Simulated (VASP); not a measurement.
# BiSb (Fm-3m) in VASP: notebook, part 2 of 2

VASP 6.6.1.

## (3) Single point, LDA

This run uses another cell than the first one, of 28.65 Å³/atom.

File INCAR:

```
ALGO     = Normal         # electronic algorithm
EDIFF    = 1E-6           # SCF threshold, eV
ENCUT    = 500            # plane-wave cutoff, eV
GGA      = CA             # functional
GGA_COMPAT= False        
ISIF     = 2              # what is computed and relaxed
ISMEAR   = 0              # smearing method
LASPH    = True           # aspherical terms in the spheres
LCHARG   = False          # write CHGCAR
LREAL    = False          # projectors in reciprocal space
LWAVE    = False          # write WAVECAR
NBANDS   = 17             # bands
NELM     = 120            # most SCF steps
PREC     = Accurate       # precision mode
SIGMA    = 0.05           # smearing width, eV
```

File KPOINTS:

```
k-points
0
Gamma
  6 6 6
```

File POSCAR:

```
BiSb
1.0
    0.0000000000      3.0600000000      3.0600000000
    3.0600000000      0.0000000000      3.0600000000
    3.0600000000      3.0600000000      0.0000000000
Sb Bi
1 1
Direct
    0.0000000000      0.0000000000      0.0000000000
    0.5000000000      0.5000000000      0.5000000000
```

Potentials or basis: VASP PAW LDA potentials, release 64 (Sb, Bi_d).

Launch:

```
$ cat potpaw_LDA.64/Sb/POTCAR potpaw_LDA.64/Bi_d/POTCAR > POTCAR
$ mpirun -np 1 vasp_std > vasp.out
```

OUTCAR:

```text
EDIFF = 1E-6
   ENCUT = 500
   GGA = CA
   ISIF = 2
   ISMEAR = 0
   LASPH = True
   LREAL = False
   NELM = 120
   PREC = Accurate

 ion  position               nearest neighbor table
   1  0.000  0.000  0.000-   2 3.06   2 3.06   2 3.06   2 3.06   2 3.06   2 3.06
   2  0.500  0.500  0.500-   1 3.06   1 3.06   1 3.06   1 3.06   1 3.06   1 3.06

  LATTYP: Found a face centered cubic cell.
 ALAT       =     6.1200000000

  Lattice vectors:

 A1 = (   0.0000000000,   3.0600000000,   3.0600000000)
 A2 = (   3.0600000000,   0.0000000000,   3.0600000000)
 A3 = (   3.0600000000,   3.0600000000,   0.0000000000)

Analysis of symmetry for initial positions (statically):
=====================================================================
 Subroutine PRICEL returns:
 Original cell was already a primitive cell.

 Routine SETGRP: Setting up the symmetry group for a
 face centered cubic supercell.

 Subroutine GETGRP returns: Found 48 space group operations
 (whereof 48 operations were pure point group operations)
 out of a pool of 48 trial point group operations.

The static configuration has the point symmetry O_h .

Analysis of symmetry for dynamics (positions and initial velocities):
=====================================================================
 Subroutine PRICEL returns:
 Original cell was already a primitive cell.

 Routine SETGRP: Setting up the symmetry group for a
 face centered cubic supercell.

 Subroutine GETGRP returns: Found 48 space group operations
 (whereof 48 operations were pure point group operations)
 out of a pool of 48 trial point group operations.

The dynamic configuration has the point symmetry O_h .

 Subroutine INISYM returns: Found 48 space group operations
 (whereof 48 operations are pure point group operations),
 and found     1 'primitive' translations

----------------------------------------------------------------------------------------

                                     Primitive cell

  volume of cell :      57.3052

  direct lattice vectors                    reciprocal lattice vectors
     0.000000000  3.060000000  3.060000000    -0.163398693  0.163398693  0.163398693
     3.060000000  0.000000000  3.060000000     0.163398693 -0.163398693  0.163398693
     3.060000000  3.060000000  0.000000000     0.163398693  0.163398693 -0.163398693

  length of vectors
     4.327493501  4.327493501  4.327493501     0.283014838  0.283014838  0.283014838

  position of ions in fractional coordinates (direct lattice)
     0.000000000  0.000000000  0.000000000
     0.500000000  0.500000000  0.500000000

  ion indices of the primitive-cell ions
   primitive index   ion index
                 1           1
                 2           2

----------------------------------------------------------------------------------------

 KPOINTS: k-points

Automatic generation of k-mesh.
 Grid dimensions read from file:
 generate k-points for:    6    6    6

 Generating k-lattice:

  Cartesian coordinates                     Fractional coordinates (reciprocal lattice)
    -0.027233115  0.027233115  0.027233115     0.166666667  0.000000000  0.000000000
     0.027233115 -0.027233115  0.027233115     0.000000000  0.166666667  0.000000000
     0.027233115  0.027233115 -0.027233115     0.000000000  0.000000000  0.166666667

  Length of vectors
     0.047169140  0.047169140  0.047169140

  Shift w.r.t. Gamma in fractional coordinates (k-lattice)
     0.000000000  0.000000000  0.000000000

 Subroutine IBZKPT returns following result:
 ===========================================

 Found     16 irreducible k-points:

 Following reciprocal coordinates:
            Coordinates               Weight
  0.000000  0.000000  0.000000      1.000000
  0.166667  0.000000  0.000000      8.000000
  0.333333  0.000000  0.000000      8.000000
  0.500000  0.000000  0.000000      4.000000
  0.166667  0.166667  0.000000      6.000000
  0.333333  0.166667  0.000000     24.000000
[... 8 lines left out ...]
 -0.333333  0.333333  0.166667     24.000000
 -0.333333  0.500000  0.166667     12.000000
   k-points           NKPTS =     16   k-points in BZ     NKDIM =     16   number of bands    NBANDS=     17
   number of dos      NEDOS =    301   number of ions     NIONS =      2
   total plane-waves  NPLWV =  32768
   dimension x,y,z NGX =    32 NGY =   32 NGZ =   32
   dimension x,y,z NGXF=    64 NGYF=   64 NGZF=   64
   ions per type =               1   1
   NGX,Y,Z   is equivalent  to a cutoff of  12.29, 12.29, 12.29 a.u.
   NGXF,Y,Z  is equivalent  to a cutoff of  24.59, 24.59, 24.59 a.u.
 SYSTEM =  unknown system
   PREC   = accura    normal or accurate (medium, high low for compatibility)
   ISTART =      0    job   : 0-new  1-cont  2-samecut
   ICHARG =      2    charge: 1-file 2-atom 10-const
   ISPIN  =      1    spin polarized calculation?
   LNONCOLLINEAR =      F non collinear calculations
   LSORBIT =      F    spin-orbit coupling
   LASPH  =      T    aspherical Exc in radial PAW
   ENCUT  =  500.0 eV  36.75 Ry    6.06 a.u.   7.89  7.89  7.89*2*pi/ulx,y,z
   NELM   =    120;   NELMIN=  2; NELMDL= -5     # of ELM steps
   EDIFF  = 0.1E-05   stopping-criterion for ELM
   LREAL  =      F    real-space projection
   EDIFFG = 0.1E-04   stopping-criterion for IOM
   NSW    =      0    number of steps for IOM
   IBRION =     -1    ionic relax: 0-MD 1-quasi-New 2-CG
   NFREE  =      0    steps in history (QN), initial steepest desc. (CG)
   ISIF   =      2    stress and relaxation
   ISYM   =      2    0-nonsym 1-usesym 2-fastsym
   POTIM  = 0.5000    time-step for ionic-motion
   TEBEG  =    0.0;   TEEND  =   0.0 temperature during run
   PSTRESS=    0.0 pullay stress
   NELECT =      20.0000    total number of electrons
   NUPDOWN=      -1.0000    fix difference up-down
   EMIN   =  10.00;   EMAX   =-10.00  energy-range for DOS
   EFERMI =   0.00;   METHOD = LEGACY
   ISMEAR =     0;   SIGMA  =   0.05  broadening in eV -4-tet -1-fermi 0-gaus
   EFERMI_NEDOS =   21; number of points for ismear=-14 and -15
   IALGO  =     38    algorithm
   IMIX   =      4    mixing-type and parameters
     AMIX     =   0.40;   BMIX     =  1.00
     AMIX_MAG =   1.60;   BMIX_MAG =  1.00
  volume/ion in A,a.u.               =      28.65       193.36
  Fermi-wavevector in a.u.,A,eV,Ry     =   1.152622  2.178139 18.075836  1.328536
  Thomas-Fermi vector in A             =   2.289271
   LORBIT       =      0    0 simple, 1 ext, 2 COOP (PROOUT), +10 PAW based schemes
   GGA     = CA    functional components
   LHFCALC =     F    Hartree Fock is set to
   AEXX    =    0.0000 exact exchange contribution
   IVDW    =     0    specifies the selected vdW correction
   LEPSILON=     F    determine dielectric tensor
   LRPA    =     F    only Hartree local field effects (RPA)
 non-spin polarized calculation
 Gauss-broadening in eV      SIGMA  =   0.05
  energy-cutoff  :      500.00
  volume of cell :       57.31
 maximum number of plane-waves:      1464
   NGX = 15   NGY = 15   NGZ = 15

 number of electron      19.9999992 magnetization

 Free energy of the ion-electron system (eV)
  ---------------------------------------------------
  ext. energy  EPLUGINS =         0.00000000
  ---------------------------------------------------
  free energy    TOTEN  =        -9.26034442 eV

  energy without entropy =       -9.25874390  energy(sigma->0) =       -9.25954416

 E-fermi :   8.1516     XC(G=0): -10.3843

 val. band max:        8.0617626044   @ k =   0.1667   0.1667   0.0000
 cond. band min:       8.1655203951   @ k =  -0.1667   0.1667   0.0000
 fundamental gap:      0.1037577907
 Fermi energy:         8.1515798207

 k-point     1 :       0.0000    0.0000    0.0000
  band No.  band energies     occupation
      1     -14.8969      2.00000
      2     -14.8969      2.00000
      3     -14.8787      2.00000
      4     -14.8787      2.00000
      5     -14.8787      2.00000
      6      -5.6030      2.00000
[... 9 lines left out ...]
     16      13.1860      0.00000
     17      14.4509      0.00000
[... 281 lines left out ...]
 k-point    16 :      -0.3333    0.5000    0.1667
  band No.  band energies     occupation
      1     -14.9208      2.00000
      2     -14.8945      2.00000
      3     -14.8795      2.00000
      4     -14.8648      2.00000
      5     -14.8570      2.00000
      6      -3.0270      2.00000
[... 9 lines left out ...]
     16      18.9259      0.00000
     17      19.1580      0.00000

------------------------ aborting loop because EDIFF is reached ----------------------------------------

  FORCE on cell =-STRESS in cart. coord.  units (eV):
  Direction    XX          YY          ZZ          XY          YZ          ZX
  --------------------------------------------------------------------------------------
  -------------------------------------------------------------------------------------
  Total        1.6752868      1.6752868      1.6752868      0.0000000      0.0000000      0.0000000
  in kB       46.8387689     46.8387689     46.8387689      0.0000000      0.0000000      0.0000000
  external PRESSURE =      46.8387689 kB  Pullay stress =       0.0000000 kB

 VOLUME and BASIS-vectors are now :
 -----------------------------------------------------------------------------
  energy-cutoff  :      500.00
  volume of cell :       57.31
      direct lattice vectors                 reciprocal lattice vectors
     0.000000000  3.060000000  3.060000000    -0.163398693  0.163398693  0.163398693
     3.060000000  0.000000000  3.060000000     0.163398693 -0.163398693  0.163398693
     3.060000000  3.060000000  0.000000000     0.163398693  0.163398693 -0.163398693

 POSITION                                       TOTAL-FORCE (eV/Angst)
 -----------------------------------------------------------------------------------
      0.00000      0.00000      0.00000         0.000000      0.000000     -0.000000
      3.06000      3.06000      3.06000        -0.000000     -0.000000      0.000000
 -----------------------------------------------------------------------------------
    total drift:                               -0.000000     -0.000000      0.000000

  FREE ENERGIE OF THE ION-ELECTRON SYSTEM (eV)
  ---------------------------------------------------
  free  energy   TOTEN  =        -9.2603444217 eV

  energy  without entropy=       -9.2587439027  energy(sigma->0) =       -9.25954416
```

Wall time 10 s (1 thread of Intel Xeon 8481C, shared host); peak memory 0.16 GiB.

What came out:

- Free energy: -9.2603 eV
- Pressure: 4.7 GPa
- Band gap on the k mesh: zero (bands 10 and 11 overlap by 0.53 eV)

Levels at points of the mesh, in eV from the Fermi level:
```tsv
k point	band 8	band 9	band 10	band 11	band 12	band 13
(0.00, 0.00, 0.00)	-1.74	-1.74	-1.74	3.41	3.41	3.41
(0.50, 0.00, 0.00)	-0.52	-0.52	-0.51	-0.51	-0.26	0.23
(0.50, 0.50, 0.00)	-6.06	-3.84	-3.84	2.12	5.70	5.70
```

Caveat: the cell stands under pressure; spin-orbit coupling is left out, which moves the levels of the heavy elements.

The gap in the log of VASP goes by the Fermi energy; the results here count the filled bands.